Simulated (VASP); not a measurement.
# SnSe2 in VASP: single point with PBEsol

Aim: the single point of SnSe2 with PBEsol.

Program: VASP 6.6.1. These are calculated values, not measurements. Logs are shortened: lines on timing, memory, paths and dates and some standing lists are left out, and cuts for length are marked.

**1. The cell of the first run**

The cell holds a sheet with vacuum, 3 atoms: a = 3.777 Å, b = 3.777 Å, c = 19.183 Å, α = 90.00°, β = 90.00°, γ = 120.00°.

**2. Single point, PBEsol**

The input, INCAR:

```
  ALGO = Normal
  DIPOL = 0.5 0.5 0.500
  EDIFF = 1E-6
  ENCUT = 400
  GGA = PS
  GGA_COMPAT = F
  IDIPOL = 3
  ISIF = 2
  ISMEAR = 0
  LASPH = T
  LCHARG = F
  LDIPOL = T
  LREAL = F
  LWAVE = F
  NBANDS = 20
  NELM = 120
  NELMDL = -8
  PREC = Accurate
  SIGMA = 0.03
```

The input, KPOINTS:

```
k-points
0
Gamma
  12 12 1
```

The input, POSCAR:

```
SnSe2
1.0
    3.7772749892      0.0000000000      0.0000000000
   -1.8886374946      3.2712160978      0.0000000000
    0.0000000000      0.0000000000     19.1830808165
Se Sn
2 1
Direct
    0.3333333333      0.6666666667      0.4170341603
    0.6666666667      0.3333333333      0.5829658397
    0.0000000000      0.0000000000      0.5000000000
```

Potentials or basis: VASP PAW PBE potentials, release 64 (Se, Sn_d).

Command:

```bash
$ cat potpaw_PBE.64/Se/POTCAR potpaw_PBE.64/Sn_d/POTCAR > POTCAR
$ mpirun -np 1 vasp_std > vasp.out
```

OUTCAR:

```text
EDIFF = 1E-6
   ENCUT = 400
   GGA = PS
   ISIF = 2
   ISMEAR = 0
   LASPH = T
   LREAL = F
   NELM = 120
   NELMDL = -8
   PREC = Accurate

 ion  position               nearest neighbor table
   1  0.333  0.667  0.417-   3 2.70   3 2.70   3 2.70
   2  0.667  0.333  0.583-   3 2.70   3 2.70   3 2.70
   3  0.000  0.000  0.500-   1 2.70   2 2.70   2 2.70   1 2.70   2 2.70   1 2.70

  LATTYP: Found a hexagonal cell.
 ALAT       =     3.7772749892
 C/A-ratio  =     5.0785502436

  Lattice vectors:

 A1 = (   3.7772749892,   0.0000000000,   0.0000000000)
 A2 = (  -1.8886374946,   3.2712160978,   0.0000000000)
 A3 = (   0.0000000000,   0.0000000000,  19.1830808165)

Analysis of symmetry for initial positions (statically):
=====================================================================
 Subroutine PRICEL returns:
 Original cell was already a primitive cell.

 Routine SETGRP: Setting up the symmetry group for a
 hexagonal supercell.

 Subroutine GETGRP returns: Found 12 space group operations
 (whereof 12 operations were pure point group operations)
 out of a pool of 24 trial point group operations.

The static configuration has the point symmetry D_3d.

Analysis of symmetry for dynamics (positions and initial velocities):
=====================================================================
 Subroutine PRICEL returns:
 Original cell was already a primitive cell.

 Routine SETGRP: Setting up the symmetry group for a
 hexagonal supercell.

 Subroutine GETGRP returns: Found 12 space group operations
 (whereof 12 operations were pure point group operations)
 out of a pool of 24 trial point group operations.

The dynamic configuration has the point symmetry D_3d.

 Subroutine INISYM returns: Found 12 space group operations
 (whereof 12 operations are pure point group operations),
 and found     1 'primitive' translations

----------------------------------------------------------------------------------------

                                     Primitive cell

  volume of cell :     237.0316

  direct lattice vectors                    reciprocal lattice vectors
     3.777274989  0.000000000  0.000000000     0.264741117  0.152848355  0.000000000
    -1.888637495  3.271216098  0.000000000     0.000000000  0.305696710  0.000000000
     0.000000000  0.000000000 19.183080816     0.000000000  0.000000000  0.052129270

  length of vectors
     3.777274989  3.777274989 19.183080816     0.305696710  0.305696710  0.052129270

  position of ions in fractional coordinates (direct lattice)
     0.333333333  0.666666667  0.417034160
     0.666666667  0.333333333  0.582965840
     0.000000000  0.000000000  0.500000000

  ion indices of the primitive-cell ions
   primitive index   ion index
                 1           1
                 2           2
                 3           3

----------------------------------------------------------------------------------------

 KPOINTS: k-points

Automatic generation of k-mesh.
 Grid dimensions read from file:
 generate k-points for:   12   12    1

 Generating k-lattice:

  Cartesian coordinates                     Fractional coordinates (reciprocal lattice)
     0.022061760  0.012737363  0.000000000     0.083333333  0.000000000  0.000000000
     0.000000000  0.025474726  0.000000000     0.000000000  0.083333333  0.000000000
     0.000000000  0.000000000  0.052129270     0.000000000  0.000000000  1.000000000

  Length of vectors
     0.025474726  0.025474726  0.052129270

  Shift w.r.t. Gamma in fractional coordinates (k-lattice)
     0.000000000  0.000000000  0.000000000

 Subroutine IBZKPT returns following result:
 ===========================================

 Found     19 irreducible k-points:

 Following reciprocal coordinates:
            Coordinates               Weight
  0.000000  0.000000  0.000000      1.000000
  0.083333 -0.000000  0.000000      6.000000
  0.166667  0.000000  0.000000      6.000000
  0.250000  0.000000  0.000000      6.000000
  0.333333 -0.000000  0.000000      6.000000
  0.416667  0.000000  0.000000      6.000000
[... 11 lines left out ...]
  0.333333  0.250000  0.000000     12.000000
  0.333333  0.333333  0.000000      2.000000
   k-points           NKPTS =     19   k-points in BZ     NKDIM =     19   number of bands    NBANDS=     20
   number of dos      NEDOS =    301   number of ions     NIONS =      3
   total plane-waves  NPLWV =  98784
   dimension x,y,z NGX =    28 NGY =   28 NGZ =  126
   dimension x,y,z NGXF=    56 NGYF=   56 NGZF=  252
   ions per type =               2   1
   NGX,Y,Z   is equivalent  to a cutoff of  12.32, 12.32, 10.92 a.u.
   NGXF,Y,Z  is equivalent  to a cutoff of  24.65, 24.65, 21.84 a.u.
 SYSTEM =  unknown system
   PREC   = accura    normal or accurate (medium, high low for compatibility)
   ISTART =      0    job   : 0-new  1-cont  2-samecut
   ICHARG =      2    charge: 1-file 2-atom 10-const
   ISPIN  =      1    spin polarized calculation?
   LNONCOLLINEAR =      F non collinear calculations
   LSORBIT =      F    spin-orbit coupling
   LASPH  =      T    aspherical Exc in radial PAW
   ENCUT  =  400.0 eV  29.40 Ry    5.42 a.u.   6.16  6.16 31.28*2*pi/ulx,y,z
   NELM   =    120;   NELMIN=  2; NELMDL= -8     # of ELM steps
   EDIFF  = 0.1E-05   stopping-criterion for ELM
   LREAL  =      F    real-space projection
   EDIFFG = 0.1E-04   stopping-criterion for IOM
   NSW    =      0    number of steps for IOM
   IBRION =     -1    ionic relax: 0-MD 1-quasi-New 2-CG
   NFREE  =      0    steps in history (QN), initial steepest desc. (CG)
   ISIF   =      2    stress and relaxation
   ISYM   =      2    0-nonsym 1-usesym 2-fastsym
   POTIM  = 0.5000    time-step for ionic-motion
   TEBEG  =    0.0;   TEEND  =   0.0 temperature during run
   PSTRESS=    0.0 pullay stress
   NELECT =      26.0000    total number of electrons
   NUPDOWN=      -1.0000    fix difference up-down
   EMIN   =  10.00;   EMAX   =-10.00  energy-range for DOS
   EFERMI =   0.00;   METHOD = LEGACY
   ISMEAR =     0;   SIGMA  =   0.03  broadening in eV -4-tet -1-fermi 0-gaus
   EFERMI_NEDOS =   21; number of points for ismear=-14 and -15
   IALGO  =     38    algorithm
   IMIX   =      4    mixing-type and parameters
     AMIX     =   0.40;   BMIX     =  1.00
     AMIX_MAG =   1.60;   BMIX_MAG =  1.00
  volume/ion in A,a.u.               =      79.01       533.19
  Fermi-wavevector in a.u.,A,eV,Ry     =   0.783665  1.480912  8.355761  0.614131
  Thomas-Fermi vector in A             =   1.887640
   LORBIT       =      0    0 simple, 1 ext, 2 COOP (PROOUT), +10 PAW based schemes
   GGA     = PS    functional components
   LHFCALC =     F    Hartree Fock is set to
   AEXX    =    0.0000 exact exchange contribution
   IVDW    =     0    specifies the selected vdW correction
   LEPSILON=     F    determine dielectric tensor
   LRPA    =     F    only Hartree local field effects (RPA)
 non-spin polarized calculation
 Gauss-broadening in eV      SIGMA  =   0.03
  energy-cutoff  :      400.00
  volume of cell :      237.03
 maximum number of plane-waves:      4336
 NGX is ok and might be reduce to    28

 number of electron      26.0000002 magnetization

 dipolmoment           0.000000      0.000000     -0.000000 electrons x Angstroem

 Free energy of the ion-electron system (eV)
  ---------------------------------------------------
  ext. energy  EPLUGINS =         0.00000000
  ---------------------------------------------------
  free energy    TOTEN  =       -12.92178449 eV

  energy without entropy =      -12.92178449  energy(sigma->0) =      -12.92178449

 E-fermi :  -2.5408     XC(G=0):  -3.6198

 val. band max:       -2.6878127276   @ k =   0.0833  -0.0000   0.0000
 cond. band min:      -1.9601639467   @ k =   0.5000   0.0000   0.0000
 fundamental gap:      0.7276487808
 Fermi energy:        -2.5408079394

 k-point     1 :       0.0000    0.0000    0.0000
  band No.  band energies     occupation
      1     -23.7966      2.00000
      2     -23.7966      2.00000
      3     -23.7517      2.00000
      4     -23.7396      2.00000
      5     -23.7396      2.00000
      6     -16.4620      2.00000
[... 12 lines left out ...]
     19       3.0054      0.00000
     20       3.8298      0.00000

 k-point     2 :       0.0833   -0.0000    0.0000
  band No.  band energies     occupation
      1     -23.7996      2.00000
      2     -23.7935      2.00000
      3     -23.7496      2.00000
      4     -23.7418      2.00000
      5     -23.7395      2.00000
      6     -16.3915      2.00000
[... 12 lines left out ...]
     19       3.0733      0.00000
     20       3.9779      0.00000

 k-point     3 :       0.1667    0.0000    0.0000
  band No.  band energies     occupation
      1     -23.8087      2.00000
      2     -23.7856      2.00000
      3     -23.7488      2.00000
      4     -23.7420      2.00000
      5     -23.7387      2.00000
      6     -16.1846      2.00000
[... 12 lines left out ...]
     19       3.4676      0.00000
     20       4.2968      0.00000

 k-point     4 :       0.2500    0.0000    0.0000
  band No.  band energies     occupation
      1     -23.8227      2.00000
      2     -23.7769      2.00000
      3     -23.7556      2.00000
      4     -23.7354      2.00000
      5     -23.7327      2.00000
      6     -15.8580      2.00000
[... 12 lines left out ...]
     19       4.0231      0.00000
     20       4.1470      0.00000

 k-point     5 :       0.3333   -0.0000    0.0000
  band No.  band energies     occupation
      1     -23.8377      2.00000
      2     -23.7714      2.00000
      3     -23.7619      2.00000
      4     -23.7288      2.00000
      5     -23.7230      2.00000
      6     -15.4503      2.00000
[... 12 lines left out ...]
     19       4.2456      0.00000
     20       4.7398      0.00000

 k-point     6 :       0.4167    0.0000    0.0000
  band No.  band energies     occupation
      1     -23.8490      2.00000
      2     -23.7694      2.00000
      3     -23.7662      2.00000
      4     -23.7219      2.00000
      5     -23.7158      2.00000
      6     -15.0435      2.00000
[... 12 lines left out ...]
     19       4.9811      0.00000
     20       5.5079      0.00000

 k-point     7 :       0.5000    0.0000    0.0000
  band No.  band energies     occupation
      1     -23.8532      2.00000
      2     -23.7690      2.00000
      3     -23.7677      2.00000
      4     -23.7190      2.00000
      5     -23.7132      2.00000
      6     -14.8305      2.00000
[... 12 lines left out ...]
     19       5.8899      0.00000
     20       5.9852      0.00000
[... 162 lines left out ...]
 k-point    15 :       0.3333    0.1667    0.0000
  band No.  band energies     occupation
      1     -23.8371      2.00000
      2     -23.7823      2.00000
      3     -23.7587      2.00000
      4     -23.7303      2.00000
      5     -23.7143      2.00000
      6     -14.9015      2.00000
[... 12 lines left out ...]
     19       5.2672      0.00000
     20       5.7611      0.00000

 k-point    16 :       0.4167    0.1667    0.0000
  band No.  band energies     occupation
      1     -23.8395      2.00000
      2     -23.7828      2.00000
      3     -23.7595      2.00000
      4     -23.7264      2.00000
      5     -23.7144      2.00000
      6     -14.6980      2.00000
[... 12 lines left out ...]
     19       6.0966      0.00000
     20       6.1678      0.00000

 k-point    17 :       0.2500    0.2500    0.0000
  band No.  band energies     occupation
      1     -23.8293      2.00000
      2     -23.7892      2.00000
      3     -23.7533      2.00000
      4     -23.7367      2.00000
      5     -23.7144      2.00000
      6     -14.9214      2.00000
[... 12 lines left out ...]
     19       4.7645      0.00000
     20       5.2848      0.00000

 k-point    18 :       0.3333    0.2500    0.0000
  band No.  band energies     occupation
      1     -23.8264      2.00000
      2     -23.7959      2.00000
      3     -23.7509      2.00000
      4     -23.7344      2.00000
      5     -23.7153      2.00000
      6     -14.6208      2.00000
[... 12 lines left out ...]
     19       5.8134      0.00000
     20       5.9301      0.00000

 k-point    19 :       0.3333    0.3333    0.0000
  band No.  band energies     occupation
      1     -23.8116      2.00000
      2     -23.8116      2.00000
      3     -23.7417      2.00000
      4     -23.7417      2.00000
      5     -23.7164      2.00000
      6     -14.4221      2.00000
[... 12 lines left out ...]
     19       6.0497      0.00000
     20       6.0497      0.00000

------------------------ aborting loop because EDIFF is reached ----------------------------------------

 vacuum level on the upper side and lower side of the slab       (xc-potential included)        -0.113        -0.113

  FORCE on cell =-STRESS in cart. coord.  units (eV):
  Direction    XX          YY          ZZ          XY          YZ          ZX
  --------------------------------------------------------------------------------------
  -------------------------------------------------------------------------------------
  Total        0.4945100      0.4945100      0.1548066      0.0000000     -0.0000000      0.0000000
  in kB        3.3425622      3.3425622      1.0463908      0.0000000     -0.0000000      0.0000000
  external PRESSURE =       2.5771717 kB  Pullay stress =       0.0000000 kB

 VOLUME and BASIS-vectors are now :
 -----------------------------------------------------------------------------
  energy-cutoff  :      400.00
  volume of cell :      237.03
      direct lattice vectors                 reciprocal lattice vectors
     3.777274989  0.000000000  0.000000000     0.264741117  0.152848355  0.000000000
    -1.888637495  3.271216098  0.000000000     0.000000000  0.305696710  0.000000000
     0.000000000  0.000000000 19.183080816     0.000000000  0.000000000  0.052129270

 POSITION                                       TOTAL-FORCE (eV/Angst)
 -----------------------------------------------------------------------------------
     -0.00000      2.18081      8.00000        -0.000000     -0.000000     -0.057780
      1.88864      1.09041     11.18308         0.000000      0.000000      0.057780
      0.00000      0.00000      9.59154         0.000000      0.000000     -0.000000
 -----------------------------------------------------------------------------------
    total drift:                               -0.000000     -0.000000      0.000000

  FREE ENERGIE OF THE ION-ELECTRON SYSTEM (eV)
  ---------------------------------------------------
  free  energy   TOTEN  =       -12.9217844934 eV

  energy  without entropy=      -12.9217844934  energy(sigma->0) =      -12.92178449

 vacuum level on the upper side and lower side of the slab         3.178         3.178
```

Run time: 3.6 min. Hardware: 1 thread of Intel Xeon 8259CL, shared host; peak memory 0.3 GiB.

Results:

* Free energy: -12.9218 eV
* Largest force: 0.058 eV/Å
* Band gap on the k mesh: 0.73 eV (least direct gap 1.10 eV)

Forces on the atoms (eV/Å):
```
Se   0.000  0.000 -0.058
Se   0.000  0.000  0.058
Sn   0.000  0.000  0.000
```

Levels at points of the mesh, in eV from the valence-band top:
| k point | band 10 | band 11 | band 12 | band 13 | band 14 | band 15 | band 16 | band 17 |
| --- | --- | --- | --- | --- | --- | --- | --- | --- |
| (0.00, 0.00, 0.00) | -0.47 | -0.47 | -0.06 | -0.06 | 1.68 | 3.08 | 4.64 | 4.64 |
| (0.50, 0.00, 0.00) | -2.49 | -2.31 | -0.85 | -0.38 | 0.73 | 4.01 | 5.27 | 5.44 |

Caveat: semilocal functionals underestimate gaps, and a narrow one can read as zero; the PAW data sets were made with another functional, which shifts forces and pressure a little; spin-orbit coupling is left out, which moves the levels of the heavy elements.
